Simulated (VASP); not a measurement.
# Co (P6_3/mmc) in VASP: further runs

The runs below take Co through single point, with PBE.

Everything below comes from runs of VASP 6.6.1. Logs are shortened: lines on timing, memory, paths and dates and some standing lists are left out, and cuts for length are marked.

### Step 1. The cell of the first run

Symmetry: P6_3/mmc, No. 194, hexagonal system. The conventional cell has a = 2.268 Å, b = 2.268 Å, c = 3.681 Å, α = 90.00°, β = 90.00°, γ = 120.00°. Within 3.0 Å of Co (site symmetry -6m2) lie 12 Co at 2.26 to 2.27 Å.

### Step 2. Single point, PBE (volume scaled by 0.74)

Contents of INCAR:

```
PREC = Accurate
ENCUT = 520
EDIFF = 1E-6
ISMEAR = -1
SIGMA = 0.08
LREAL = False
LASPH = True
NELM = 100
ALGO = Normal
ISIF = 2
LWAVE = False
LCHARG = False
GGA = PE
NBANDS = 16
```

Contents of KPOINTS:

```
Automatic mesh
0
Gamma
  15 15 8
```

Contents of POSCAR:

```
Co
1.0
    2.2679537550      0.0000000000      0.0000000000
   -1.1339768775      1.9641055664      0.0000000000
    0.0000000000      0.0000000000      3.6812415201
Co
2
Direct
    0.3333333333      0.6666666667      0.2500000000
    0.6666666667      0.3333333333      0.7500000000
```

Potentials or basis: VASP PAW PBE potentials, release 64 (Co).

Started as:

```sh
$ cat potpaw_PBE.64/Co/POTCAR > POTCAR
$ mpirun -np 1 vasp_std > vasp.out
```

OUTCAR:

```text
PREC = Accurate
   ENCUT = 520
   EDIFF = 1E-6
   ISMEAR = -1
   LREAL = False
   LASPH = True
   NELM = 100
   ISIF = 2
   GGA = PE

 ion  position               nearest neighbor table
   1  0.333  0.667  0.250-   2 2.26   2 2.26   2 2.26   2 2.26   2 2.26   2 2.26
   2  0.667  0.333  0.750-   1 2.26   1 2.26   1 2.26   1 2.26   1 2.26   1 2.26

  LATTYP: Found a hexagonal cell.
 ALAT       =     2.2679537550
 C/A-ratio  =     1.6231554598

  Lattice vectors:

 A1 = (   2.2679537550,   0.0000000000,   0.0000000000)
 A2 = (  -1.1339768775,   1.9641055664,   0.0000000000)
 A3 = (   0.0000000000,   0.0000000000,   3.6812415201)

Analysis of symmetry for initial positions (statically):
=====================================================================
 Subroutine PRICEL returns:
 Original cell was already a primitive cell.

 Routine SETGRP: Setting up the symmetry group for a
 hexagonal supercell.

 Subroutine GETGRP returns: Found 24 space group operations
 (whereof 12 operations were pure point group operations)
 out of a pool of 24 trial point group operations.

The static configuration has the point symmetry D_3d.
 The point group associated with its full space group is D_6h.

Analysis of symmetry for dynamics (positions and initial velocities):
=====================================================================
 Subroutine PRICEL returns:
 Original cell was already a primitive cell.

 Routine SETGRP: Setting up the symmetry group for a
 hexagonal supercell.

 Subroutine GETGRP returns: Found 24 space group operations
 (whereof 12 operations were pure point group operations)
 out of a pool of 24 trial point group operations.

The dynamic configuration has the point symmetry D_3d.
 The point group associated with its full space group is D_6h.

 Subroutine INISYM returns: Found 24 space group operations
 (whereof 12 operations are pure point group operations),
 and found     1 'primitive' translations

----------------------------------------------------------------------------------------

                                     Primitive cell

  volume of cell :      16.3981

  direct lattice vectors                    reciprocal lattice vectors
     2.267953755  0.000000000  0.000000000     0.440926098  0.254568801  0.000000000
[... 77 lines left out ...]
   PREC   = accura    normal or accurate (medium, high low for compatibility)
   ISTART =      0    job   : 0-new  1-cont  2-samecut
   ICHARG =      2    charge: 1-file 2-atom 10-const
   ISPIN  =      1    spin polarized calculation?
   LNONCOLLINEAR =      F non collinear calculations
   LSORBIT =      F    spin-orbit coupling
   LASPH  =      T    aspherical Exc in radial PAW
   ENCUT  =  520.0 eV  38.22 Ry    6.18 a.u.   4.22  4.22  6.84*2*pi/ulx,y,z
   NELM   =    100;   NELMIN=  2; NELMDL= -5     # of ELM steps
   EDIFF  = 0.1E-05   stopping-criterion for ELM
   LREAL  =      F    real-space projection
   EDIFFG = 0.1E-04   stopping-criterion for IOM
   NSW    =      0    number of steps for IOM
   IBRION =     -1    ionic relax: 0-MD 1-quasi-New 2-CG
   NFREE  =      0    steps in history (QN), initial steepest desc. (CG)
   ISIF   =      2    stress and relaxation
   ISYM   =      2    0-nonsym 1-usesym 2-fastsym
   POTIM  = 0.5000    time-step for ionic-motion
   TEBEG  =    0.0;   TEEND  =   0.0 temperature during run
   PSTRESS=    0.0 pullay stress
   NELECT =      18.0000    total number of electrons
   NUPDOWN=      -1.0000    fix difference up-down
   EMIN   =  10.00;   EMAX   =-10.00  energy-range for DOS
   EFERMI =   0.00;   METHOD = LEGACY
   ISMEAR =    -1;   SIGMA  =   0.08  broadening in eV -4-tet -1-fermi 0-gaus
   EFERMI_NEDOS =   21; number of points for ismear=-14 and -15
   IALGO  =     38    algorithm
   IMIX   =      4    mixing-type and parameters
     AMIX     =   0.40;   BMIX     =  1.00
     AMIX_MAG =   1.60;   BMIX_MAG =  1.00
  volume/ion in A,a.u.               =       8.20        55.33
  Fermi-wavevector in a.u.,A,eV,Ry     =   1.688760  3.191293 38.802588  2.851910
  Thomas-Fermi vector in A             =   2.771008
   LORBIT       =      0    0 simple, 1 ext, 2 COOP (PROOUT), +10 PAW based schemes
   GGA     = PE    functional components
   LHFCALC =     F    Hartree Fock is set to
   AEXX    =    0.0000 exact exchange contribution
   IVDW    =     0    specifies the selected vdW correction
   LEPSILON=     F    determine dielectric tensor
   LRPA    =     F    only Hartree local field effects (RPA)
 non-spin polarized calculation
  energy-cutoff  :      520.00
  volume of cell :       16.40
 maximum number of plane-waves:       458
 NGX is ok and might be reduce to    18
   NGX =  9   NGY =  9   NGZ = 13

 number of electron      18.0000001 magnetization

 Free energy of the ion-electron system (eV)
  ---------------------------------------------------
  ext. energy  EPLUGINS =         0.00000000
  ---------------------------------------------------
  free energy    TOTEN  =       -12.65250728 eV

  energy without entropy =      -12.56971240  energy(sigma->0) =      -12.61110984

 E-fermi :  15.0459     XC(G=0): -15.1599

 val. band max:       15.0424878170   @ k =   0.2667   0.2000   0.3750
 cond. band min:      15.0497850884   @ k =   0.4000   0.2000   0.2500
 fundamental gap:      0.0072972714
 Fermi energy:        15.0459103954

 k-point     1 :       0.0000    0.0000    0.0000
  band No.  band energies     occupation
      1       4.2407      2.00000
      2       8.5119      2.00000
      3      12.2922      2.00000
      4      12.3621      2.00000
      5      12.3621      2.00000
      6      12.8788      2.00000
[... 433 lines left out ...]
      3       9.8507      2.00000
      4      11.1583      2.00000
      5      11.8628      2.00000
      6      12.1862      2.00000
[... 8 lines left out ...]
     15      29.4190      0.00000
     16      31.2495      0.00000

 [... further k-points ...]
[... 5 lines left out ...]
  --------------------------------------------------------------------------------------
  -------------------------------------------------------------------------------------
  Total       10.1916389     10.1916389      9.9153847      0.0000000      0.0000000      0.0000000
  in kB      995.7751334    995.7751334    968.7836878      0.0000000      0.0000000      0.0000000
  external PRESSURE =     986.7779849 kB  Pullay stress =       0.0000000 kB

 VOLUME and BASIS-vectors are now :
 -----------------------------------------------------------------------------
  energy-cutoff  :      520.00
  volume of cell :       16.40
      direct lattice vectors                 reciprocal lattice vectors
     2.267953755  0.000000000  0.000000000     0.440926098  0.254568801  0.000000000
    -1.133976878  1.964105566  0.000000000     0.000000000  0.509137603  0.000000000
     0.000000000  0.000000000  3.681241520     0.000000000  0.000000000  0.271647485

 POSITION                                       TOTAL-FORCE (eV/Angst)
 -----------------------------------------------------------------------------------
     -0.00000      1.30940      0.92031         0.000000     -0.000000      0.000000
      1.13398      0.65470      2.76093        -0.000000      0.000000      0.000000
 -----------------------------------------------------------------------------------
    total drift:                                0.000000      0.000000     -0.000000

  FREE ENERGIE OF THE ION-ELECTRON SYSTEM (eV)
  ---------------------------------------------------
  free  energy   TOTEN  =       -12.6525072831 eV

  energy  without entropy=      -12.5697124020  energy(sigma->0) =      -12.61110984
```

OSZICAR:

```text
N       E                     dE             d eps       ncg     rms          rms(c)
DAV:   1     0.740812356302E+02    0.74081E+02   -0.84040E+03  4608   0.164E+03
DAV:   2    -0.124438387487E+02   -0.86525E+02   -0.78854E+02  4336   0.246E+02
DAV:   3    -0.147467947356E+02   -0.23030E+01   -0.22607E+01  5352   0.535E+01
DAV:   4    -0.147847492110E+02   -0.37954E-01   -0.37945E-01  6008   0.536E+00
DAV:   5    -0.147851439816E+02   -0.39477E-03   -0.39476E-03  5408   0.488E-01    0.201E+01
DAV:   6    -0.128439036606E+02    0.19412E+01   -0.60509E+00  5000   0.561E+01    0.451E+00
DAV:   7    -0.127032080646E+02    0.14070E+00   -0.46359E-01  5464   0.138E+01    0.347E+00
DAV:   8    -0.126541488705E+02    0.49059E-01   -0.12515E-02  7288   0.216E+00    0.555E-01
DAV:   9    -0.126525536845E+02    0.15952E-02   -0.97363E-04  4632   0.383E-01    0.147E-01
DAV:  10    -0.126525302876E+02    0.23397E-04   -0.27315E-05  5576   0.516E-02    0.545E-02
DAV:  11    -0.126525074338E+02    0.22854E-04   -0.21514E-06  4272   0.238E-02    0.337E-03
DAV:  12    -0.126525072831E+02    0.15067E-06   -0.12503E-07  2592   0.697E-03
   1 F= -.12652507E+02 E0= -.12611110E+02  d E =-.827949E-01
```

stdout:

```text
POSCAR found type information on POSCAR Co
 POSCAR found :  1 types and       2 ions
 scaLAPACK will be used
 LDA part: xc-table for (Slater+PW92), standard interpolation
 POSCAR, INCAR and KPOINTS ok, starting setup
 FFT: planning ... GRIDC
 FFT: planning ... GRID_SOFT
 FFT: planning ... GRID
 WAVECAR not read
 entering main loop
```

Wall time 28 s (1 thread of Intel Xeon 6975P-C, shared host); peak memory 0.15 GiB.

What came out:

```
Free energy            : -12.6525 eV
Pressure               : 98.7 GPa
Band gap on the k mesh : zero (band 9 reaches 15.55 eV, above the bottom of band 10 at 13.38 eV)
```

Stress tensor (GPa, compression positive):
```
99.58  0.00  0.00
 0.00 99.58  0.00
 0.00  0.00 96.88
```

Caveat: the run has no spin polarisation. Spin polarisation is off, so any magnetic state and its effect on volume and gap are missing.

(Part 1 of 2 ends here.)
